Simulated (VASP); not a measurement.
# AlCo (P4/mmm) in VASP: a series of runs, part 2 of 2

VASP 6.6.1. The steps go on from the part before.

## 4. Single point, PBEsol (strain -0.030 along x and y, +0.015 along z)

Contents of INCAR:

```
SYSTEM = AlCo
ALGO = Normal ; EDIFF = 1E-6
ENCUT = 520 ; GGA = PS
ISIF = 2 ; ISMEAR = 0
LASPH = .TRUE. ; LCHARG = .FALSE.
LREAL = .FALSE. ; LWAVE = .FALSE.
NBANDS = 13 ; NELM = 60
PREC = Accurate ; SIGMA = 0.15
```

Contents of KPOINTS:

```
k-points
0
G
  16 16 16
  0 0 0
```

Contents of POSCAR:

```
AlCo
1.0
    2.7348211137      0.0000000000      0.0000000000
    0.0000000000      2.7348211137      0.0000000000
    0.0000000000      0.0000000000      2.8616942581
Al Co
1 1
Direct
    0.0000000000      0.0000000000      0.0000000000
    0.5000000000      0.5000000000      0.5000000000
```

Potentials or basis: VASP PAW PBE potentials, release 64 (Al, Co).

Command:

```console
$ cat potpaw_PBE.64/Al/POTCAR potpaw_PBE.64/Co/POTCAR > POTCAR
$ mpirun -np 1 vasp_std > vasp.out
```

OUTCAR:

```text
SYSTEM = AlCo
   EDIFF = 1E-6
   ENCUT = 520
   GGA = PS
   ISIF = 2
   ISMEAR = 0
   LASPH = .TRUE.
   LREAL = .FALSE.
   NELM = 60
   PREC = Accurate

 ion  position               nearest neighbor table
   1  0.000  0.000  0.000-   2 2.41   2 2.41   2 2.41   2 2.41   2 2.41   2 2.41   2 2.41   2 2.41

   2  0.500  0.500  0.500-   1 2.41   1 2.41   1 2.41   1 2.41   1 2.41   1 2.41   1 2.41   1 2.41

  LATTYP: Found a simple tetragonal cell.
 ALAT       =     2.7348211137
 C/A-ratio  =     1.0463917526

  Lattice vectors:

 A1 = (   2.7348211137,   0.0000000000,   0.0000000000)
 A2 = (   0.0000000000,   2.7348211137,   0.0000000000)
 A3 = (   0.0000000000,   0.0000000000,   2.8616942581)

Analysis of symmetry for initial positions (statically):
=====================================================================
 Subroutine PRICEL returns:
 Original cell was already a primitive cell.

 Routine SETGRP: Setting up the symmetry group for a
 simple tetragonal supercell.

 Subroutine GETGRP returns: Found 16 space group operations
 (whereof 16 operations were pure point group operations)
 out of a pool of 16 trial point group operations.

The static configuration has the point symmetry D_4h.

Analysis of symmetry for dynamics (positions and initial velocities):
=====================================================================
 Subroutine PRICEL returns:
 Original cell was already a primitive cell.

 Routine SETGRP: Setting up the symmetry group for a
 simple tetragonal supercell.

 Subroutine GETGRP returns: Found 16 space group operations
 (whereof 16 operations were pure point group operations)
 out of a pool of 16 trial point group operations.

The dynamic configuration has the point symmetry D_4h.

 Subroutine INISYM returns: Found 16 space group operations
 (whereof 16 operations are pure point group operations),
 and found     1 'primitive' translations

----------------------------------------------------------------------------------------

                                     Primitive cell

  volume of cell :      21.4033

[... 118 lines left out ...]
   LRPA    =     F    only Hartree local field effects (RPA)
 non-spin polarized calculation
 Gauss-broadening in eV      SIGMA  =   0.15
  energy-cutoff  :      520.00
  volume of cell :       21.40
 maximum number of plane-waves:       594
   NGX = 11   NGY = 11   NGZ = 11

 number of electron      12.0000009 magnetization

 Free energy of the ion-electron system (eV)
  ---------------------------------------------------
  ext. energy  EPLUGINS =         0.00000000
  ---------------------------------------------------
  free energy    TOTEN  =       -13.03432425 eV

  energy without entropy =      -13.02442205  energy(sigma->0) =      -13.02937315

 E-fermi :  11.4645     XC(G=0): -12.7740

 val. band max:       11.4561559125   @ k =   0.5000   0.4375   0.0625
 cond. band min:      11.4663852536   @ k =   0.5000   0.2500   0.3750
 fundamental gap:      0.0102293411
 Fermi energy:        11.4644654521

 k-point     1 :       0.0000    0.0000    0.0000
  band No.  band energies     occupation
      1      -0.0800      2.00000
      2       8.1371      2.00000
      3       8.2231      2.00000
      4      10.5734      2.00000
      5      10.5734      2.00000
      6      10.7520      2.00000
      7      16.7724      0.00000
      8      18.4935      0.00000
      9      18.4935      0.00000
     10      20.3886      0.00000
     11      20.7647      0.00000
     12      28.3223      0.00000
     13      33.7888      0.00000
[... 354 lines left out ...]
  band No.  band energies     occupation
      1       4.8480      2.00000
      2       4.8609      2.00000
      3       8.9694      2.00000
      4       9.4595      2.00000
      5       9.6637      2.00000
      6      10.5462      2.00000
      7      11.8856      0.00007
      8      19.4106      0.00000
      9      20.9870      0.00000
     10      22.1272      0.00000
     11      23.4440      0.00000
     12      24.0090      0.00000
     13      27.9079      0.00000

 [... further k-points ...]

------------------------ aborting loop because EDIFF is reached ----------------------------------------

  FORCE on cell =-STRESS in cart. coord.  units (eV):
  Direction    XX          YY          ZZ          XY          YZ          ZX
  --------------------------------------------------------------------------------------
  -------------------------------------------------------------------------------------
  Total        1.8094233      1.8094233      0.8326985      0.0000000      0.0000000      0.0000000
  in kB      135.4470892    135.4470892     62.3328902      0.0000000      0.0000000      0.0000000
  external PRESSURE =     111.0756896 kB  Pullay stress =       0.0000000 kB

 VOLUME and BASIS-vectors are now :
 -----------------------------------------------------------------------------
  energy-cutoff  :      520.00
  volume of cell :       21.40
      direct lattice vectors                 reciprocal lattice vectors
     2.734821114  0.000000000  0.000000000     0.365654629  0.000000000  0.000000000
     0.000000000  2.734821114  0.000000000     0.000000000  0.365654629  0.000000000
     0.000000000  0.000000000  2.861694258     0.000000000  0.000000000  0.349443340

 POSITION                                       TOTAL-FORCE (eV/Angst)
 -----------------------------------------------------------------------------------
      0.00000      0.00000      0.00000         0.000000      0.000000      0.000000
      1.36741      1.36741      1.43085         0.000000      0.000000      0.000000
 -----------------------------------------------------------------------------------
    total drift:                               -0.000000      0.000000      0.000000

  FREE ENERGIE OF THE ION-ELECTRON SYSTEM (eV)
  ---------------------------------------------------
  free  energy   TOTEN  =       -13.0343242548 eV

  energy  without entropy=      -13.0244220534  energy(sigma->0) =      -13.02937315
```

stdout:

```text
POSCAR found type information on POSCAR AlCo
 POSCAR found :  2 types and       2 ions
 scaLAPACK will be used
 -----------------------------------------------------------------------------
|                                                                             |
|                                                                             |
|     You enforced a specific xc type in the INCAR file but a different       |
|     I HOPE YOU KNOW WHAT YOU ARE DOING!                                     |
|                                                                             |
 -----------------------------------------------------------------------------

 LDA part: xc-table for (Slater+PW92), standard interpolation
 POSCAR, INCAR and KPOINTS ok, starting setup
 FFT: planning ... GRIDC
 FFT: planning ... GRID_SOFT
 FFT: planning ... GRID
 WAVECAR not read
 entering main loop
```

Wall time 1.7 min (1 thread of Intel Xeon 8259CL, shared host); peak memory 0.23 GiB.

Results:

| Quantity | Value |
| --- | --- |
| Free energy | -13.0343 eV |
| Pressure | 11.1 GPa |
| Band gap on the k mesh | zero (bands 6 and 7 overlap by 2.59 eV) |

Levels at points of the mesh, in eV from the Fermi level:
| k point | band 3 | band 4 | band 5 | band 6 | band 7 | band 8 | band 9 | band 10 |
| --- | --- | --- | --- | --- | --- | --- | --- | --- |
| (0.00, 0.00, 0.00) | -3.24 | -0.89 | -0.89 | -0.71 | 5.31 | 7.03 | 7.03 | 8.92 |
| (0.50, 0.00, 0.00) | -2.59 | -2.04 | -1.68 | -0.75 | 0.44 | 8.53 | 10.11 | 11.68 |
| (0.50, 0.50, 0.00) | -2.54 | -2.54 | -1.77 | -1.77 | -0.09 | 3.02 | 4.36 | 12.98 |
| (0.00, 0.00, 0.50) | -2.67 | -1.70 | -1.70 | -0.62 | -0.01 | 8.59 | 11.56 | 11.56 |
| (0.50, 0.00, 0.50) | -3.01 | -2.73 | -1.53 | -1.48 | -0.27 | 2.60 | 3.90 | 14.19 |
| (0.50, 0.50, 0.50) | -4.23 | -0.25 | -0.07 | 2.32 | 2.51 | 2.51 | 4.97 | 5.70 |

Caveat: the cell differs from its parent crystal (strain -0.030 along x and y, +0.015 along z); the cell stands under pressure; the PAW data sets were made with another functional, which shifts forces and pressure a little; the run has no spin polarisation.

## 5. Single point, PBEsol (strain -0.030 along x and y, +0.030 along z)

Contents of INCAR:

```
SYSTEM = AlCo
ALGO = Fast
EDIFF = 1E-6
ENCUT = 520
GGA = PS
ISIF = 2
ISMEAR = 0
LASPH = .True.
LCHARG = .False.
LREAL = .False.
LWAVE = .False.
NBANDS = 13
NELM = 100
PREC = Accurate
SIGMA = 0.15
```

Contents of KPOINTS:

```
k-points
0
Gamma
  16 16 16
  0 0 0
```

Edit POSCAR of step 4 so:

```diff
@@ -4,3 +4,3 @@
     0.0000000000      2.7348211137      0.0000000000
-    0.0000000000      0.0000000000      2.8616942581
+    0.0000000000      0.0000000000      2.9039853063
 Al Co
```

Potentials or basis: VASP PAW PBE potentials, release 64 (Al, Co).

Command:

```console
$ cat potpaw_PBE.64/Al/POTCAR potpaw_PBE.64/Co/POTCAR > POTCAR
$ mpirun -np 1 vasp_std > vasp.out
```

OUTCAR:

```text
SYSTEM = AlCo
   EDIFF = 1E-6
   ENCUT = 520
   GGA = PS
   ISIF = 2
   ISMEAR = 0
   LASPH = .True.
   LREAL = .False.
   NELM = 100
   PREC = Accurate

 ion  position               nearest neighbor table
   1  0.000  0.000  0.000-   2 2.42   2 2.42   2 2.42   2 2.42   2 2.42   2 2.42   2 2.42   2 2.42

   2  0.500  0.500  0.500-   1 2.42   1 2.42   1 2.42   1 2.42   1 2.42   1 2.42   1 2.42   1 2.42

  LATTYP: Found a simple tetragonal cell.
 ALAT       =     2.7348211137
 C/A-ratio  =     1.0618556701

  Lattice vectors:

 A1 = (   2.7348211137,   0.0000000000,   0.0000000000)
[... 565 lines left out ...]
     11      22.8592      0.00000
     12      23.6497      0.00000
     13      27.2616      0.00000

 [... further k-points ...]
[... 5 lines left out ...]
  --------------------------------------------------------------------------------------
  -------------------------------------------------------------------------------------
  Total        1.4074415      1.4074415      0.2151941      0.0000000     -0.0000000      0.0000000
  in kB      103.8218300    103.8218300     15.8740828      0.0000000     -0.0000000      0.0000000
  external PRESSURE =      74.5059143 kB  Pullay stress =       0.0000000 kB

 VOLUME and BASIS-vectors are now :
 -----------------------------------------------------------------------------
  energy-cutoff  :      520.00
  volume of cell :       21.72
      direct lattice vectors                 reciprocal lattice vectors
     2.734821114  0.000000000  0.000000000     0.365654629  0.000000000  0.000000000
     0.000000000  2.734821114  0.000000000     0.000000000  0.365654629  0.000000000
     0.000000000  0.000000000  2.903985306     0.000000000  0.000000000  0.344354359

 POSITION                                       TOTAL-FORCE (eV/Angst)
 -----------------------------------------------------------------------------------
      0.00000      0.00000      0.00000         0.000000      0.000000      0.000000
      1.36741      1.36741      1.45199         0.000000      0.000000      0.000000
 -----------------------------------------------------------------------------------
    total drift:                               -0.000000      0.000000      0.000000

  FREE ENERGIE OF THE ION-ELECTRON SYSTEM (eV)
  ---------------------------------------------------
  free  energy   TOTEN  =       -13.0424375473 eV

  energy  without entropy=      -13.0322905307  energy(sigma->0) =      -13.03736404
```

stdout:

```text
POSCAR found type information on POSCAR AlCo
 POSCAR found :  2 types and       2 ions
 scaLAPACK will be used
 -----------------------------------------------------------------------------
|                                                                             |
|                                                                             |
|     You enforced a specific xc type in the INCAR file but a different       |
|     I HOPE YOU KNOW WHAT YOU ARE DOING!                                     |
|                                                                             |
 -----------------------------------------------------------------------------

 LDA part: xc-table for (Slater+PW92), standard interpolation
 POSCAR, INCAR and KPOINTS ok, starting setup
 FFT: planning ... GRIDC
 FFT: planning ... GRID_SOFT
 FFT: planning ... GRID
 WAVECAR not read
 entering main loop
```

Run time: 2.2 min. Hardware: 1 thread of Intel Xeon 8259CL, shared host; peak memory 0.23 GiB.

What came out:

| Quantity | Value |
| --- | --- |
| Free energy | -13.0424 eV |
| Pressure | 7.5 GPa |
| Band gap on the k mesh | zero (bands 6 and 7 overlap by 2.58 eV) |

Levels at points of the mesh, in eV from the Fermi level:
```
           k point  band 4  band 5  band 6  band 7  band 8  band 9
(0.00, 0.00, 0.00)   -0.84   -0.84   -0.61    4.93    7.17    7.17
(0.50, 0.00, 0.00)   -2.03   -1.57   -0.69    0.52    8.51    9.77
(0.50, 0.50, 0.00)   -2.40   -1.74   -1.74   -0.01    3.10    4.40
(0.00, 0.00, 0.50)   -1.59   -1.59   -0.53   -0.07    8.62   11.65
(0.50, 0.00, 0.50)   -2.65   -1.42   -1.37   -0.25    2.57    3.80
(0.50, 0.50, 0.50)   -0.23    0.01    2.33    2.57    2.57    4.87
```

Caveat: the cell differs from its parent crystal (strain -0.030 along x and y, +0.030 along z); the cell stands under pressure; the PAW data sets were made with another functional, which shifts forces and pressure a little; the run has no spin polarisation.

## 6. Summary

```tsv
cell	gap on the mesh (eV)	pressure (GPa)
a = 2.735, b = 2.735, c = 2.819 Å, 2 atoms	none	14.0
a = 2.777, b = 2.777, c = 2.735 Å, 2 atoms	none	13.7
a = 2.735, b = 2.735, c = 2.862 Å, 2 atoms	none	11.1
a = 2.735, b = 2.735, c = 2.904 Å, 2 atoms	none	7.5
```

Alike in all rows: task single point; level PBEsol; potentials or basis VASP PAW PBE potentials, release 64 (Al, Co); no spin polarisation; k mesh 16 × 16 × 16; cutoff (eV) 520; smearing gaussian 0.15 eV.

Caveats: the cell stands under pressure; the PAW data sets were made with another functional, which shifts forces and pressure a little; the run has no spin polarisation.

Absolute energies hang on the potentials; compare differences alone.
